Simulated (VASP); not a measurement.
# TiC (Fm-3m) in VASP: further runs

TiC is run at these levels: PBE+D3(BJ); tasks: single point, relaxation of cell and atoms.

Program: VASP 6.6.1. These are calculated values, not measurements. Logs are shortened: lines on timing, memory, paths and dates and some standing lists are left out, and cuts for length are marked.

## 1. The cell of the first run

It takes space group Fm-3m (No. 225, cubic). The conventional cell has a = 4.300 Å, b = 4.300 Å, c = 4.300 Å, α = 90.00°, β = 90.00°, γ = 90.00°. Ti (site symmetry m-3m) has 6 C at 2.15 Å within 2.8 Å. Within 2.8 Å of C (site symmetry m-3m) lie 6 Ti at 2.15 Å.

## 2. Single point, PBE+D3(BJ)

File INCAR:

```
PREC = Accurate
ENCUT = 600
EDIFF = 1E-6
ISMEAR = 0
SIGMA = 0.1
LREAL = False
LASPH = True
NELM = 120
ALGO = Normal
ISIF = 2
LWAVE = False
LCHARG = True
GGA = PE
IVDW = 12
LELF = True
LVHAR = True
NBANDS = 15
GGA_COMPAT = False
```

File KPOINTS:

```
regular mesh
0
Gamma
  8 8 8
```

File POSCAR:

```
TiC
1.0
    0.0000000000      2.1500000000      2.1500000000
    2.1500000000      0.0000000000      2.1500000000
    2.1500000000      2.1500000000      0.0000000000
Ti C
1 1
Direct
    0.0000000000      0.0000000000      0.0000000000
    0.5000000000      0.5000000000      0.5000000000
```

Potentials or basis: VASP PAW PBE potentials, release 64 (Ti_sv, C).

The run is started by

```sh
$ cat potpaw_PBE.64/Ti_sv/POTCAR potpaw_PBE.64/C/POTCAR > POTCAR
$ mpirun -np 1 vasp_std > vasp.out
```

OUTCAR:

```text
PREC = Accurate
   ENCUT = 600
   EDIFF = 1E-6
   ISMEAR = 0
   LREAL = False
   LASPH = True
   NELM = 120
   ISIF = 2
   GGA = PE
   IVDW = 12
 IVDW          = 12

 ion  position               nearest neighbor table
   1  0.000  0.000  0.000-   2 2.15   2 2.15   2 2.15   2 2.15   2 2.15   2 2.15
   2  0.500  0.500  0.500-   1 2.15   1 2.15   1 2.15   1 2.15   1 2.15   1 2.15

  LATTYP: Found a face centered cubic cell.
 ALAT       =     4.3000000000

  Lattice vectors:

 A1 = (   0.0000000000,   2.1500000000,   2.1500000000)
 A2 = (   2.1500000000,   0.0000000000,   2.1500000000)
 A3 = (   2.1500000000,   2.1500000000,   0.0000000000)

Analysis of symmetry for initial positions (statically):
=====================================================================
 Subroutine PRICEL returns:
 Original cell was already a primitive cell.

 Routine SETGRP: Setting up the symmetry group for a
 face centered cubic supercell.

 Subroutine GETGRP returns: Found 48 space group operations
 (whereof 48 operations were pure point group operations)
 out of a pool of 48 trial point group operations.

The static configuration has the point symmetry O_h .

Analysis of symmetry for dynamics (positions and initial velocities):
=====================================================================
 Subroutine PRICEL returns:
 Original cell was already a primitive cell.

 Routine SETGRP: Setting up the symmetry group for a
 face centered cubic supercell.

 Subroutine GETGRP returns: Found 48 space group operations
 (whereof 48 operations were pure point group operations)
 out of a pool of 48 trial point group operations.

The dynamic configuration has the point symmetry O_h .

 Subroutine INISYM returns: Found 48 space group operations
 (whereof 48 operations are pure point group operations),
 and found     1 'primitive' translations

----------------------------------------------------------------------------------------

                                     Primitive cell

  volume of cell :      19.8767

  direct lattice vectors                    reciprocal lattice vectors
     0.000000000  2.150000000  2.150000000    -0.232558140  0.232558140  0.232558140
     2.150000000  0.000000000  2.150000000     0.232558140 -0.232558140  0.232558140
     2.150000000  2.150000000  0.000000000     0.232558140  0.232558140 -0.232558140

  length of vectors
     3.040559159  3.040559159  3.040559159     0.402802513  0.402802513  0.402802513

  position of ions in fractional coordinates (direct lattice)
     0.000000000  0.000000000  0.000000000
     0.500000000  0.500000000  0.500000000

  ion indices of the primitive-cell ions
   primitive index   ion index
                 1           1
                 2           2

----------------------------------------------------------------------------------------

 KPOINTS: regular mesh

Automatic generation of k-mesh.
 Grid dimensions read from file:
 generate k-points for:    8    8    8

 Generating k-lattice:

  Cartesian coordinates                     Fractional coordinates (reciprocal lattice)
    -0.029069767  0.029069767  0.029069767     0.125000000  0.000000000  0.000000000
     0.029069767 -0.029069767  0.029069767     0.000000000  0.125000000  0.000000000
     0.029069767  0.029069767 -0.029069767     0.000000000  0.000000000  0.125000000

  Length of vectors
     0.050350314  0.050350314  0.050350314

  Shift w.r.t. Gamma in fractional coordinates (k-lattice)
     0.000000000  0.000000000  0.000000000

 Subroutine IBZKPT returns following result:
 ===========================================

 Found     29 irreducible k-points:

 Following reciprocal coordinates:
            Coordinates               Weight
  0.000000  0.000000  0.000000      1.000000
  0.125000  0.000000  0.000000      8.000000
  0.250000  0.000000  0.000000      8.000000
  0.375000  0.000000  0.000000      8.000000
  0.500000  0.000000  0.000000      4.000000
  0.125000  0.125000  0.000000      6.000000
[... 16 lines left out ...]
  0.500000  0.250000  0.125000     48.000000
 -0.375000  0.250000  0.125000     24.000000
 [... further k-points ...]
   k-points           NKPTS =     29   k-points in BZ     NKDIM =     29   number of bands    NBANDS=     15
   number of dos      NEDOS =    301   number of ions     NIONS =      2
   total plane-waves  NPLWV =  13824
   dimension x,y,z NGX =    24 NGY =   24 NGZ =   24
   dimension x,y,z NGXF=    48 NGYF=   48 NGZF=   48
   ions per type =               1   1
   NGX,Y,Z   is equivalent  to a cutoff of  13.12, 13.12, 13.12 a.u.
   NGXF,Y,Z  is equivalent  to a cutoff of  26.24, 26.24, 26.24 a.u.
 SYSTEM =  unknown system
   PREC   = accura    normal or accurate (medium, high low for compatibility)
   ISTART =      0    job   : 0-new  1-cont  2-samecut
   ICHARG =      2    charge: 1-file 2-atom 10-const
   ISPIN  =      1    spin polarized calculation?
   LNONCOLLINEAR =      F non collinear calculations
   LSORBIT =      F    spin-orbit coupling
   LASPH  =      T    aspherical Exc in radial PAW
   ENCUT  =  600.0 eV  44.10 Ry    6.64 a.u.   6.07  6.07  6.07*2*pi/ulx,y,z
   NELM   =    120;   NELMIN=  2; NELMDL= -5     # of ELM steps
   EDIFF  = 0.1E-05   stopping-criterion for ELM
   LREAL  =      F    real-space projection
   EDIFFG = 0.1E-04   stopping-criterion for IOM
   NSW    =      0    number of steps for IOM
   IBRION =     -1    ionic relax: 0-MD 1-quasi-New 2-CG
   NFREE  =      0    steps in history (QN), initial steepest desc. (CG)
   ISIF   =      2    stress and relaxation
   ISYM   =      2    0-nonsym 1-usesym 2-fastsym
   POTIM  = 0.5000    time-step for ionic-motion
   TEBEG  =    0.0;   TEEND  =   0.0 temperature during run
   PSTRESS=    0.0 pullay stress
   NELECT =      16.0000    total number of electrons
   NUPDOWN=      -1.0000    fix difference up-down
   EMIN   =  10.00;   EMAX   =-10.00  energy-range for DOS
   EFERMI =   0.00;   METHOD = LEGACY
   ISMEAR =     0;   SIGMA  =   0.10  broadening in eV -4-tet -1-fermi 0-gaus
   EFERMI_NEDOS =   21; number of points for ismear=-14 and -15
   IALGO  =     38    algorithm
   IMIX   =      4    mixing-type and parameters
     AMIX     =   0.40;   BMIX     =  1.00
     AMIX_MAG =   1.60;   BMIX_MAG =  1.00
  volume/ion in A,a.u.               =       9.94        67.07
  Fermi-wavevector in a.u.,A,eV,Ry     =   1.522882  2.877830 31.554234  2.319171
  Thomas-Fermi vector in A             =   2.631401
   LORBIT       =      0    0 simple, 1 ext, 2 COOP (PROOUT), +10 PAW based schemes
   GGA     = PE    functional components
   LHFCALC =     F    Hartree Fock is set to
   AEXX    =    0.0000 exact exchange contribution
   IVDW    =    12    specifies the selected vdW correction
   LEPSILON=     F    determine dielectric tensor
   LRPA    =     F    only Hartree local field effects (RPA)
 non-spin polarized calculation
 Gauss-broadening in eV      SIGMA  =   0.10
  energy-cutoff  :      600.00
  volume of cell :       19.88
 maximum number of plane-waves:       684
   NGX = 13   NGY = 13   NGZ = 13

 number of electron      16.0000003 magnetization

 Free energy of the ion-electron system (eV)
  ---------------------------------------------------
  ext. energy  EPLUGINS =         0.00000000
  ---------------------------------------------------
  free energy    TOTEN  =       -18.69912257 eV

  energy without entropy =      -18.69728639  energy(sigma->0) =      -18.69820448

 E-fermi :   9.6311     XC(G=0): -12.8109

 val. band max:        9.4309908745   @ k =   0.3750   0.3750   0.0000
 cond. band min:       9.6564088494   @ k =   0.5000   0.5000   0.0000
 fundamental gap:      0.2254179749
 Fermi energy:         9.6310664708

 k-point     1 :       0.0000    0.0000    0.0000
  band No.  band energies     occupation
      1     -46.8559      2.00000
      2     -22.8685      2.00000
      3     -22.8685      2.00000
      4     -22.8685      2.00000
      5      -2.8254      2.00000
      6      10.3718      0.00000
      7      10.3718      0.00000
      8      10.3718      0.00000
      9      11.3799      0.00000
     10      11.3799      0.00000
     11      11.3799      0.00000
     12      11.4299      0.00000
     13      11.4299      0.00000
     14      20.4803      0.00000
     15      23.7907      0.00000

 k-point     2 :       0.1250    0.0000    0.0000
  band No.  band energies     occupation
      1     -46.8442      2.00000
      2     -22.9501      2.00000
      3     -22.8761      2.00000
      4     -22.8761      2.00000
      5      -2.4676      2.00000
      6       9.0272      2.00000
      7       9.3768      1.99968
      8       9.3768      1.99968
      9      10.8012      0.00000
     10      10.8012      0.00000
     11      11.9704      0.00000
     12      13.5242      0.00000
     13      13.5242      0.00000
     14      21.0217      0.00000
     15      23.8883      0.00000

 k-point     3 :       0.2500    0.0000    0.0000
  band No.  band energies     occupation
      1     -46.8158      2.00000
      2     -23.1428      2.00000
      3     -22.8943      2.00000
      4     -22.8943      2.00000
      5      -1.4826      2.00000
      6       6.8974      2.00000
      7       7.9357      2.00000
      8       7.9357      2.00000
      9      11.4781      0.00000
     10      11.4781      0.00000
     11      12.5743      0.00000
     12      15.6524      0.00000
     13      15.6524      0.00000
     14      20.9902      0.00000
     15      24.2903      0.00000

 k-point     4 :       0.3750    0.0000    0.0000
  band No.  band energies     occupation
      1     -46.7873      2.00000
      2     -23.3301      2.00000
      3     -22.9124      2.00000
      4     -22.9124      2.00000
      5      -0.1379      2.00000
      6       4.8535      2.00000
      7       7.0204      2.00000
      8       7.0204      2.00000
      9      12.2885      0.00000
     10      12.2885      0.00000
     11      13.3377      0.00000
     12      17.3431      0.00000
     13      17.3431      0.00000
     14      19.1387      0.00000
     15      25.6979      0.00000
[... 307 lines left out ...]
 k-point    22 :       0.3750    0.2500    0.1250
  band No.  band energies     occupation
      1     -46.7947      2.00000
      2     -23.1805      2.00000
      3     -22.9941      2.00000
      4     -22.9233      2.00000
      5      -0.9063      2.00000
      6       5.9636      2.00000
      7       7.7538      2.00000
      8       7.9144      2.00000
      9      10.8094      0.00000
     10      12.4779      0.00000
     11      13.5501      0.00000
     12      14.1258      0.00000
     13      16.8388      0.00000
     14      22.4169      0.00000
     15      23.6353      0.00000

 k-point    23 :       0.5000    0.2500    0.1250
  band No.  band energies     occupation
      1     -46.7717      2.00000
      2     -23.2805      2.00000
      3     -23.0455      2.00000
      4     -22.9500      2.00000
      5      -0.0274      2.00000
      6       5.1572      2.00000
      7       6.8950      2.00000
      8       7.3484      2.00000
      9      11.5887      0.00000
     10      12.8554      0.00000
     11      13.6201      0.00000
     12      15.1371      0.00000
     13      17.2230      0.00000
     14      21.4270      0.00000
     15      23.9579      0.00000

 k-point    24 :      -0.3750    0.2500    0.1250
  band No.  band energies     occupation
      1     -46.7622      2.00000
      2     -23.3240      2.00000
      3     -23.0590      2.00000
      4     -22.9661      2.00000
      5       0.4166      2.00000
      6       4.7456      2.00000
      7       6.6275      2.00000
      8       7.1214      2.00000
      9      12.3523      0.00000
     10      12.5127      0.00000
     11      13.5743      0.00000
     12      16.2541      0.00000
     13      16.6591      0.00000
     14      20.8287      0.00000
     15      24.1150      0.00000

 [... further k-points ...]

------------------------ aborting loop because EDIFF is reached ----------------------------------------

 Edisp (eV)   -0.91129

 E8    (eV) :    -0.3915

  FORCE on cell =-STRESS in cart. coord.  units (eV):
  Direction    XX          YY          ZZ          XY          YZ          ZX
  --------------------------------------------------------------------------------------
  -------------------------------------------------------------------------------------
  Total      -0.18688    -0.18688    -0.18688     0.00000    -0.00000     0.00000
  in kB     -15.06374   -15.06374   -15.06374     0.00000    -0.00000     0.00000
  external pressure =      -15.06 kB  Pullay stress =        0.00 kB

 VOLUME and BASIS-vectors are now :
 -----------------------------------------------------------------------------
  energy-cutoff  :      600.00
  volume of cell :       19.88
      direct lattice vectors                 reciprocal lattice vectors
     0.000000000  2.150000000  2.150000000    -0.232558140  0.232558140  0.232558140
     2.150000000  0.000000000  2.150000000     0.232558140 -0.232558140  0.232558140
     2.150000000  2.150000000  0.000000000     0.232558140  0.232558140 -0.232558140

 POSITION                                       TOTAL-FORCE (eV/Angst)
 -----------------------------------------------------------------------------------
      0.00000      0.00000      0.00000         0.000000      0.000000      0.000000
      2.15000      2.15000      2.15000        -0.000000      0.000000      0.000000
 -----------------------------------------------------------------------------------
    total drift:                                0.000000     -0.000000     -0.000000

  FREE ENERGIE OF THE ION-ELECTRON SYSTEM (eV)
  ---------------------------------------------------
  free  energy   TOTEN  =       -19.6104135912 eV

  energy  without entropy=      -19.6085774031  energy(sigma->0) =      -19.60949550
```

Run time: 10 s. Hardware: 1 thread of Intel Xeon 8481C, shared host; peak memory 0.16 GiB.

What came out:

```yaml
Free_energy: -19.6104 eV
Pressure: -1.5 GPa
Band_gap_on_the_k_mesh: zero (bands 8 and 9 overlap by 1.11 eV)
Dispersion_energy_per_atom: -0.456 eV
```

Levels at points of the mesh, in eV from the Fermi level:
```csv
k point,band 5,band 6,band 7,band 8,band 9,band 10,band 11,band 12
"(0.00, 0.00, 0.00)",-12.46,0.74,0.74,0.74,1.75,1.75,1.75,1.80
"(0.50, 0.00, 0.00)",-8.87,-5.90,-2.92,-2.92,3.04,3.04,4.26,8.38
"(0.50, 0.50, 0.00)",-10.16,-3.40,-1.64,0.03,0.03,2.83,3.66,3.66
```

(Part 1 of 2 ends here.)

The gap in the log of VASP goes by the Fermi energy; the results here count the filled bands.